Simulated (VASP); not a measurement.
# CrNO4 (P2/c) in VASP: single point with r2SCAN

Aim: the single point of CrNO4 with r2SCAN.

Everything below comes from runs of VASP 6.6.1. Logs are shortened: lines on timing, memory, paths and dates and some standing lists are left out, and cuts for length are marked.

**1. The cell of the first run**

Symmetry: P2/c, No. 13, monoclinic system. The conventional cell has a = 4.644 Å, b = 5.550 Å, c = 4.789 Å, α = 90.00°, β = 90.88°, γ = 90.00°. O (site symmetry 1) has 1 N at 1.73 Å and 2 Cr at 2.07 to 2.15 Å within 2.3 Å. Within 2.4 Å of O (site symmetry 1) lie 2 N at 1.83 to 2.05 Å and 1 Cr at 2.05 Å and 1 O at 2.31 Å. Within 2.7 Å of Cr (site symmetry 2) lie 6 O at 2.05 to 2.15 Å. N (site symmetry 2) has 6 O at 1.73 to 2.05 Å within 2.3 Å.

**2. Single point, r2SCAN**

Input file POSCAR:

```
CrNO4
1.0
    4.6443194800      0.0000000000      0.0000000000
    0.0000000000      5.5500572600      0.0000000000
    0.0735479800      0.0000000000      4.7882838000
O Cr N
8 2 2
Direct
    0.2528000000      0.3776000000      0.1080000000
    0.7472000000      0.3776000000      0.3920000000
    0.7472000000      0.6224000000      0.8920000000
    0.2528000000      0.6224000000      0.6080000000
    0.2100000000      0.0987000000      0.5568000000
    0.7900000000      0.0987000000      0.9432000000
    0.7900000000      0.9013000000      0.4432000000
    0.2100000000      0.9013000000      0.0568000000
    0.5000000000      0.6804000000      0.2500000000
    0.5000000000      0.3196000000      0.7500000000
    0.0000000000      0.1815000000      0.2500000000
    0.0000000000      0.8185000000      0.7500000000
```

Input file INCAR.step1:

```
SYSTEM = CrNO4
  PREC = Accurate
  ENCUT = 520
  ISMEAR = 1
  SIGMA = 0.0158
  LREAL = .FALSE.
  LASPH = .TRUE.
  NELM = 100
  NBANDS = 53
  GGA = PE
  ALGO = Normal
  EDIFF = 1E-4
  LWAVE = .TRUE.
  LCHARG = .FALSE.
```

Input file INCAR.step2:

```
SYSTEM = CrNO4
  PREC = Accurate
  ENCUT = 520
  EDIFF = 1E-6
  ISMEAR = 1
  SIGMA = 0.0158
  LREAL = .FALSE.
  LASPH = .TRUE.
  NELM = 100
  ALGO = Normal
  ISIF = 2
  LWAVE = .FALSE.
  LCHARG = .FALSE.
  METAGGA = R2SCAN
  LMIXTAU = .TRUE.
  NBANDS = 53
  ISTART = 1
```

Input file KPOINTS:

```
regular mesh
0
G
  5 5 5
  0 0 0
```

Potentials or basis: VASP PAW PBE potentials, release 64 (O, Cr_pv, N).

The run is started by

```sh
> cat potpaw_PBE.64/O/POTCAR potpaw_PBE.64/Cr_pv/POTCAR potpaw_PBE.64/N/POTCAR > POTCAR
> cp INCAR.step1 INCAR
> mpirun -np 1 vasp_std > vasp.out
> cp INCAR.step2 INCAR
> mpirun -np 1 vasp_std > vasp.out
```

OUTCAR:

```text
SYSTEM = CrNO4
   PREC = Accurate
   ENCUT = 520
   EDIFF = 1E-6
   ISMEAR = 1
   LREAL = .FALSE.
   LASPH = .TRUE.
   NELM = 100
   ISIF = 2
   METAGGA = R2SCAN
   ISTART = 1

 ion  position               nearest neighbor table
   1  0.253  0.378  0.108-  11 1.73  10 2.07   9 2.15
   2  0.747  0.378  0.392-  11 1.73  10 2.07   9 2.15
   3  0.747  0.622  0.892-  12 1.73   9 2.07  10 2.15
   4  0.253  0.622  0.608-  12 1.73   9 2.07  10 2.15
   5  0.210  0.099  0.557-  11 1.83  10 2.05
   6  0.790  0.099  0.943-  11 1.83  10 2.05
   7  0.790  0.901  0.443-  12 1.83   9 2.05
   8  0.210  0.901  0.057-  12 1.83   9 2.05
   9  0.500  0.680  0.250-   7 2.05   8 2.05   3 2.07   4 2.07   1 2.15   2 2.15  10 3.12  10 3.12

  10  0.500  0.320  0.750-   5 2.05   6 2.05   1 2.07   2 2.07   3 2.15   4 2.15   9 3.12   9 3.12

  11  0.000  0.181  0.250-   1 1.73   2 1.73   5 1.83   6 1.83
  12  0.000  0.819  0.750-   3 1.73   4 1.73   7 1.83   8 1.83

  LATTYP: Found a simple monoclinic cell.
 ALAT       =     4.6443194800
 B/A-ratio  =     1.1950205587
 C/A-ratio  =     1.0311195505
 COS(beta)  =    -0.0153581760

  Lattice vectors:

 A1 = (   4.6443194800,   0.0000000000,   0.0000000000)
 A2 = (   0.0000000000,  -5.5500572600,   0.0000000000)
 A3 = (  -0.0735479800,   0.0000000000,  -4.7882838000)

Analysis of symmetry for initial positions (statically):
=====================================================================
 Subroutine PRICEL returns:
 Original cell was already a primitive cell.

 Routine SETGRP: Setting up the symmetry group for a
 simple monoclinic supercell.

 Subroutine GETGRP returns: Found  4 space group operations
 (whereof  2 operations were pure point group operations)
 out of a pool of  4 trial point group operations.

The static configuration has the point symmetry S_2 .
 The point group associated with its full space group is C_2h.

Analysis of symmetry for dynamics (positions and initial velocities):
=====================================================================
 Subroutine PRICEL returns:
 Original cell was already a primitive cell.

 Routine SETGRP: Setting up the symmetry group for a
 simple monoclinic supercell.

 Subroutine GETGRP returns: Found  4 space group operations
 (whereof  2 operations were pure point group operations)
 out of a pool of  4 trial point group operations.

The dynamic configuration has the point symmetry S_2 .
 The point group associated with its full space group is C_2h.

 Subroutine INISYM returns: Found  4 space group operations
 (whereof  2 operations are pure point group operations),
 and found     1 'primitive' translations

----------------------------------------------------------------------------------------

                                     Primitive cell

  volume of cell :     123.4239

  direct lattice vectors                    reciprocal lattice vectors
     4.644319480  0.000000000  0.000000000     0.215316798  0.000000000 -0.003307263
     0.000000000  5.550057260  0.000000000     0.000000000  0.180178321  0.000000000
     0.073547980  0.000000000  4.788283800     0.000000000  0.000000000  0.208843093

  length of vectors
     4.644319480  5.550057260  4.788848615     0.215342196  0.180178321  0.208843093

  position of ions in fractional coordinates (direct lattice)
     0.252800000  0.377600000  0.108000000
     0.747200000  0.377600000  0.392000000
     0.747200000  0.622400000  0.892000000
     0.252800000  0.622400000  0.608000000
     0.210000000  0.098700000  0.556800000
     0.790000000  0.098700000  0.943200000
     0.790000000  0.901300000  0.443200000
     0.210000000  0.901300000  0.056800000
     0.500000000  0.680400000  0.250000000
     0.500000000  0.319600000  0.750000000
     0.000000000  0.181500000  0.250000000
     0.000000000  0.818500000  0.750000000

  ion indices of the primitive-cell ions
   primitive index   ion index
                 1           1
                 2           2
                 3           3
                 4           4
                 5           5
                 6           6
                 7           7
                 8           8
                 9           9
                10          10
                11          11
                12          12

----------------------------------------------------------------------------------------

 KPOINTS: regular mesh

Automatic generation of k-mesh.
 Grid dimensions read from file:
 generate k-points for:    5    5    5

 Generating k-lattice:

  Cartesian coordinates                     Fractional coordinates (reciprocal lattice)
     0.043063360  0.000000000 -0.000661453     0.200000000  0.000000000  0.000000000
     0.000000000  0.036035664  0.000000000     0.000000000  0.200000000  0.000000000
     0.000000000  0.000000000  0.041768619     0.000000000  0.000000000  0.200000000

  Length of vectors
     0.043068439  0.036035664  0.041768619

  Shift w.r.t. Gamma in fractional coordinates (k-lattice)
     0.000000000  0.000000000  0.000000000

 Subroutine IBZKPT returns following result:
 ===========================================

 Found     39 irreducible k-points:

 Following reciprocal coordinates:
            Coordinates               Weight
  0.000000  0.000000  0.000000      1.000000
  0.200000  0.000000  0.000000      2.000000
  0.400000  0.000000  0.000000      2.000000
  0.000000  0.200000  0.000000      2.000000
  0.200000  0.200000  0.000000      4.000000
  0.400000  0.200000  0.000000      4.000000
[... 16 lines left out ...]
 -0.400000  0.400000  0.200000      4.000000
 -0.200000  0.400000  0.200000      4.000000
 [... further k-points ...]
   k-points           NKPTS =     39   k-points in BZ     NKDIM =     39   number of bands    NBANDS=     53
   number of dos      NEDOS =    301   number of ions     NIONS =     12
   total plane-waves  NPLWV =  54432
   dimension x,y,z NGX =    36 NGY =   42 NGZ =   36
   dimension x,y,z NGXF=    72 NGYF=   84 NGZF=   72
   ions per type =               8   2   2
   NGX,Y,Z   is equivalent  to a cutoff of  12.89, 12.58, 12.50 a.u.
   NGXF,Y,Z  is equivalent  to a cutoff of  25.77, 25.16, 24.99 a.u.
 SYSTEM =  CrNO4
   PREC   = accura    normal or accurate (medium, high low for compatibility)
   ISTART =      1    job   : 0-new  1-cont  2-samecut
   ICHARG =      0    charge: 1-file 2-atom 10-const
   ISPIN  =      1    spin polarized calculation?
   LNONCOLLINEAR =      F non collinear calculations
   LSORBIT =      F    spin-orbit coupling
   LASPH  =      T    aspherical Exc in radial PAW
   ENCUT  =  520.0 eV  38.22 Ry    6.18 a.u.   8.64 10.32  8.90*2*pi/ulx,y,z
   NELM   =    100;   NELMIN=  2; NELMDL=  0     # of ELM steps
   EDIFF  = 0.1E-05   stopping-criterion for ELM
   LREAL  =      F    real-space projection
   EDIFFG = 0.1E-04   stopping-criterion for IOM
   NSW    =      0    number of steps for IOM
   IBRION =     -1    ionic relax: 0-MD 1-quasi-New 2-CG
   NFREE  =      0    steps in history (QN), initial steepest desc. (CG)
   ISIF   =      2    stress and relaxation
   ISYM   =      2    0-nonsym 1-usesym 2-fastsym
   POTIM  = 0.5000    time-step for ionic-motion
   TEBEG  =    0.0;   TEEND  =   0.0 temperature during run
   PSTRESS=    0.0 pullay stress
   NELECT =      82.0000    total number of electrons
   NUPDOWN=      -1.0000    fix difference up-down
   EMIN   =  10.00;   EMAX   =-10.00  energy-range for DOS
   EFERMI =   0.00;   METHOD = LEGACY
   ISMEAR =     1;   SIGMA  =   0.02  broadening in eV -4-tet -1-fermi 0-gaus
   EFERMI_NEDOS =   21; number of points for ismear=-14 and -15
   IALGO  =     38    algorithm
   IMIX   =      4    mixing-type and parameters
     AMIX     =   0.40;   BMIX     =  1.00
     AMIX_MAG =   1.60;   BMIX_MAG =  1.00
  volume/ion in A,a.u.               =      10.29        69.41
  Fermi-wavevector in a.u.,A,eV,Ry     =   1.428498  2.699470 27.764138  2.040607
  Thomas-Fermi vector in A             =   2.548553
   LORBIT       =      0    0 simple, 1 ext, 2 COOP (PROOUT), +10 PAW based schemes
   METAGGA = R2SCAN    functional components
   LHFCALC =     F    Hartree Fock is set to
   AEXX    =    0.0000 exact exchange contribution
   IVDW    =     0    specifies the selected vdW correction
   LEPSILON=     F    determine dielectric tensor
   LRPA    =     F    only Hartree local field effects (RPA)
 non-spin polarized calculation
 Methfessel and Paxton  Order N= 1 SIGMA  =   0.02
  energy-cutoff  :      520.00
  volume of cell :      123.42
 maximum number of plane-waves:      3341
   NGX = 17   NGY = 21   NGZ = 17

 number of electron      82.0000011 magnetization

 Free energy of the ion-electron system (eV)
  ---------------------------------------------------
  ext. energy  EPLUGINS =         0.00000000
  ---------------------------------------------------
  free energy    TOTEN  =       -89.92081596 eV

  energy without entropy =      -89.92066009  energy(sigma->0) =      -89.92076400

 E-fermi :   2.4074     XC(G=0): -11.7300

 val. band max:        2.4057315258   @ k =   0.0000   0.2000   0.2000
 cond. band min:       2.4093626234   @ k =  -0.2000   0.4000   0.2000
 fundamental gap:      0.0036310976
 Fermi energy:         2.4073882558

 k-point     1 :       0.0000    0.0000    0.0000
  band No.  band energies     occupation
      1     -43.5609      2.00000
      2     -43.5571      2.00000
      3     -43.4106      2.00000
      4     -43.3882      2.00000
      5     -43.3561      2.00000
      6     -43.3261      2.00000
[... 45 lines left out ...]
     52       4.3241      0.00000
     53       5.5060      0.00000
[... 1286 lines left out ...]
     52       4.8742      0.00000
     53       5.5838      0.00000

 [... further k-points ...]

------------------------ aborting loop because EDIFF is reached ----------------------------------------

  FORCE on cell =-STRESS in cart. coord.  units (eV):
  Direction    XX          YY          ZZ          XY          YZ          ZX
  --------------------------------------------------------------------------------------
  -------------------------------------------------------------------------------------
  Total      -32.8573243    -22.8726424    -23.9440027      0.0000000      0.0000000     -0.3591146
  in kB     -426.5238722   -296.9118207   -310.8192456      0.0000000      0.0000000     -4.6616983
  external PRESSURE =    -344.7516461 kB  Pullay stress =       0.0000000 kB

 VOLUME and BASIS-vectors are now :
 -----------------------------------------------------------------------------
  energy-cutoff  :      520.00
  volume of cell :      123.42
      direct lattice vectors                 reciprocal lattice vectors
     4.644319480  0.000000000  0.000000000     0.215316798  0.000000000 -0.003307263
     0.000000000  5.550057260  0.000000000     0.000000000  0.180178321  0.000000000
     0.073547980  0.000000000  4.788283800     0.000000000  0.000000000  0.208843093

 POSITION                                       TOTAL-FORCE (eV/Angst)
 -----------------------------------------------------------------------------------
      1.18203      2.09570      0.51713         0.879478      0.032152     -1.367587
      3.49907      2.09570      1.87701        -0.879478      0.032152      1.367587
      3.53584      3.45436      4.27115        -0.879478     -0.032152      1.367587
      1.21880      3.45436      2.91128         0.879478     -0.032152     -1.367587
      1.01626      0.54779      2.66612         2.866095      2.803963      1.504731
      3.73838      0.54779      4.51631        -2.866095      2.803963     -1.504731
      3.70161      5.00227      2.12217        -2.866095     -2.803963     -1.504731
      0.97948      5.00227      0.27197         2.866095     -2.803963      1.504731
      2.34055      3.77626      1.19707        -0.000000      1.383283     -0.000000
      2.37732      1.77380      3.59121         0.000000     -1.383283     -0.000000
      0.01839      1.00734      1.19707        -0.000000      1.863786     -0.000000
      0.05516      4.54272      3.59121        -0.000000     -1.863786     -0.000000
 -----------------------------------------------------------------------------------
    total drift:                                0.000000     -0.000000     -0.000000

  FREE ENERGIE OF THE ION-ELECTRON SYSTEM (eV)
  ---------------------------------------------------
  free  energy   TOTEN  =       -89.9208159605 eV

  energy  without entropy=      -89.9206600932  energy(sigma->0) =      -89.92076400
```

It took 15 min on 1 thread of Intel Xeon 6975P-C (Granite Rapids), shared host; peak memory 0.37 GiB.

Results:

```yaml
Free_energy: -89.9208 eV
Pressure: -34.5 GPa
Largest_force: 4.283 eV/Å
Band_gap_on_the_k_mesh: zero (bands 41 and 42 overlap by 0.46 eV)
```

Forces on the atoms (eV/Å):
```
O    0.879  0.032 -1.368
O   -0.879  0.032  1.368
O   -0.879 -0.032  1.368
O    0.879 -0.032 -1.368
O    2.866  2.804  1.505
O   -2.866  2.804 -1.505
O   -2.866 -2.804 -1.505
O    2.866 -2.804  1.505
Cr   0.000  1.383  0.000
Cr   0.000 -1.383  0.000
N    0.000  1.864  0.000
N    0.000 -1.864  0.000
```

Stress tensor (GPa, compression positive):
```
-42.65   0.00  -0.47
  0.00 -29.69   0.00
 -0.47   0.00 -31.08
```

Caveat: the cell stands under tension; the PAW data sets were made with another functional, which shifts forces and pressure a little; the run has no spin polarisation; semilocal functionals often make such compounds metallic where correlation or magnetic order opens a gap, which also shifts bond lengths.
